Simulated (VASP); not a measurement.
A run of VASP 6.6.1:

The input INCAR:

```
PREC     = Accurate       # precision mode
ENCUT    = 520            # plane-wave cutoff, eV
EDIFF    = 1E-6           # SCF threshold, eV
ISMEAR   = -1             # smearing method
SIGMA    = 0.02           # smearing width, eV
LREAL    = False          # projectors in reciprocal space
LASPH    = True           # aspherical terms in the spheres
NELM     = 60             # most SCF steps
ALGO     = Normal         # electronic algorithm
ISIF     = 2              # what is computed and relaxed
LWAVE    = False          # write WAVECAR
LCHARG   = True           # write CHGCAR
GGA      = PE             # functional
LELF     = True           # ELF
LVHAR    = True         
NBANDS   = 26             # bands
```

The input KPOINTS:

```
regular mesh
0
Gamma
  12 12 6
```

Contents of POSCAR:

```
ZnS
1.0
    3.9742907605      0.0000000000      0.0000000000
   -1.9871453803      3.4418367606      0.0000000000
    0.0000000000      0.0000000000      6.0111383431
Zn S
2 2
Direct
    0.3333333333      0.6666666667      0.2500000000
    0.6666666667      0.3333333333      0.7500000000
    0.6666666667      0.3333333333      0.2500000000
    0.3333333333      0.6666666667      0.7500000000
```

Potentials or basis: VASP PAW PBE potentials, release 64 (Zn, S).

The run is started by

```sh
$ cat potpaw_PBE.64/Zn/POTCAR potpaw_PBE.64/S/POTCAR > POTCAR
$ mpirun -np 1 vasp_std > vasp.out
```

Hardware: 1 thread of Intel(R) Xeon(R) 6975P-C (Granite Rapids), on a shared host.

Estimate the wall time of this run.

Wall time 63 s on 1 thread of Intel(R) Xeon(R) 6975P-C (Granite Rapids), on a shared host, peak memory 0.28 GiB. Counts: scf iterations 14, k points 76.
